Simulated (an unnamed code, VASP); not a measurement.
One calculation of HfN, two programs

```
N Hf
1.0
     3.21578    0.00000    0.00000
    -1.60789    2.78494    0.00000
     0.00000    0.00000   26.81551
N Hf
5 5
Direct
  0.33333 0.66667 0.28935
  0.00000 0.00000 0.38077
  0.66667 0.33333 0.47475
  0.33333 0.66667 0.57367
  0.00000 0.00000 0.67054
  0.66667 0.33333 0.31848
  0.33333 0.66667 0.42573
  0.00000 0.00000 0.52375
  0.66667 0.33333 0.62381
  0.33333 0.66667 0.71915
```

Alike in both runs: functional PBE; k mesh 12 × 12 × 1; occupations gaussian, width 0.1 eV; no spin polarisation.

The unnamed code relaxed the structure, and its values are those at the end. VASP's run is a single point on that final structure, the one shown.

|  | VASP | unnamed code |
| --- | --- | --- |
| version | VASP 6.6.1 | unnamed code |
| potentials or method | VASP PAW PBE potentials, release 64 (N, Hf_pv) | scalar-relativistic, plane waves, PAW |
| plane-wave cutoff (eV) | 640 | 420 |
| valence electrons in the cell | 75 | 155 |

The unnamed code gave:

* gap on the k mesh at the Fermi level (eV): none
* rms of the force components (eV/Å): 0.004

Task: What did VASP give for the same quantities?

Result: gap on the k mesh at the Fermi level (eV): none; rms of the force components (eV/Å): 0.033.

A gap of «none» marks a metal or a gap that the smearing closes. The functional is the same, so the differences come from potentials, cutoffs and numerics. VASP's potentials hold 75 valence electrons a cell and the unnamed code's 155, so a difference there can come from the potentials and not from the codes.

Neither program's run includes spin-orbit coupling.

Cost of the runs:

- unnamed code: 7.2 min of wall time on 1 thread of an Intel Xeon at 2.7 GHz, started by `dft run input.yaml --threads 1 --pin off --max-ram 2560MiB --backend cpu --events-out ev --progress --plain --runs-dir out`.

Each time is that of a single run on a host shared with other jobs, which can slow it. The unnamed code's time covers its whole relaxation, of 6 steps. The unnamed code was a development build. These times show the scale of the cost.
